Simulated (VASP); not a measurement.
MgS: relaxation of cell and atoms with PBE

The system is MgS.

```
Mg S
1.0
     6.98209    0.00000    0.00000
     0.00000    6.98209    0.00000
     0.00000    0.00000    6.98209
Mg S
8 8
Direct
  0.84131 0.65869 0.34131
  0.15869 0.34131 0.65869
  0.34131 0.65869 0.15869
  0.84131 0.84131 0.84131
  0.65869 0.15869 0.34131
  0.65869 0.34131 0.84131
  0.15869 0.15869 0.15869
  0.34131 0.84131 0.65869
  0.14199 0.85801 0.35801
  0.64199 0.64199 0.64199
  0.85801 0.35801 0.14199
  0.35801 0.14199 0.85801
  0.64199 0.85801 0.14199
  0.85801 0.14199 0.64199
  0.35801 0.35801 0.35801
  0.14199 0.64199 0.85801
```

The cell was generated, and may not be a known phase.

- Program: VASP 6.6.1
- Task: relaxation of cell and atoms
- Functional: PBE
- Potentials or basis: VASP PAW PBE potentials, release 64 (Mg, S)
- Cutoff: 600 eV
- k mesh: 4 × 4 × 4
- Occupations: gaussian, width 0.02 eV
- Spin: no spin polarisation
- Dipole correction: no
- Further INCAR settings: LREAL = Auto; ALGO = Normal; EDIFF = 1e-06; IBRION = 2; EDIFFG = -0.01; NSW = 100; ISIF = 3

```yaml
Relaxed_volume: 21.23 Å³/atom
Relaxed_cell: a = 6.977 Å, b = 6.977 Å, c = 6.977 Å, α = 90.00°, β = 90.00°, γ = 90.00°
Space_group_after_relaxing_to_0.1_Å: Pa-3 (No. 205)
Energy_gained_by_relaxing: 0.0 meV/atom
Ionic_steps: 4
Pressure_after_relaxing: 0.0 GPa
Largest_force_after_relaxing: 0.008 eV/Å
Band_gap_on_the_k_mesh: 2.47 eV
```

Forces on the atoms (eV/Å):
```
Mg   0.003 -0.003  0.003
Mg  -0.003  0.003 -0.003
Mg   0.003 -0.003 -0.003
Mg   0.003  0.003  0.003
Mg  -0.003 -0.003  0.003
Mg  -0.003  0.003  0.003
Mg  -0.003 -0.003 -0.003
Mg   0.003  0.003 -0.003
S    0.005 -0.005 -0.005
S    0.005  0.005  0.005
S   -0.005 -0.005  0.005
S   -0.005  0.005 -0.005
S    0.005 -0.005  0.005
S   -0.005  0.005  0.005
S   -0.005 -0.005 -0.005
S    0.005  0.005 -0.005
```

The path:
```
step  energy change (eV)  largest force (eV/Å)  pressure (GPa)  volume (Å³)
   1              0.0000                0.0276           -0.13       340.37
   2             -0.0005                0.0108            0.04       339.54
   3             -0.0005                0.0127            0.02       339.62
   4             -0.0005                0.0078            0.02       339.69
```

Final structure:
```xyz
16
Lattice="6.9774 0.0000 0.0000 0.0000 6.9774 0.0000 0.0000 0.0000 6.9774" Properties=species:S:1:pos:R:3 pbc="T T T"
Mg    5.8699    4.5962    2.3812
Mg    1.1075    2.3812    4.5962
Mg    2.3812    4.5962    1.1075
Mg    5.8699    5.8699    5.8699
Mg    4.5962    1.1075    2.3812
Mg    4.5962    2.3812    5.8699
Mg    1.1075    1.1075    1.1075
Mg    2.3812    5.8699    4.5962
S     0.9919    5.9856    2.4969
S     4.4806    4.4806    4.4806
S     5.9856    2.4969    0.9919
S     2.4969    0.9919    5.9856
S     4.4806    5.9856    0.9919
S     5.9856    0.9919    4.4806
S     2.4969    2.4969    2.4969
S     0.9919    4.4806    5.9856
```

Levels at points of the mesh, in eV from the valence-band top:
| k point | band 29 | band 30 | band 31 | band 32 | band 33 | band 34 | band 35 | band 36 |
| --- | --- | --- | --- | --- | --- | --- | --- | --- |
| (0.00, 0.00, 0.00) | -0.67 | 0.00 | 0.00 | 0.00 | 2.47 | 4.74 | 4.74 | 4.74 |
| (0.50, 0.00, 0.00) | -0.37 | -0.37 | -0.20 | -0.20 | 3.83 | 3.83 | 3.94 | 3.94 |
| (0.50, 0.50, 0.00) | -0.39 | -0.39 | -0.39 | -0.39 | 4.04 | 4.04 | 4.04 | 4.04 |
| (0.50, 0.50, 0.50) | -0.60 | -0.60 | -0.60 | -0.60 | 4.22 | 4.22 | 4.22 | 4.22 |

It took 8.6 min on 1 thread of Intel Xeon 8481C, with other jobs on the host, peak memory 0.5 GiB.
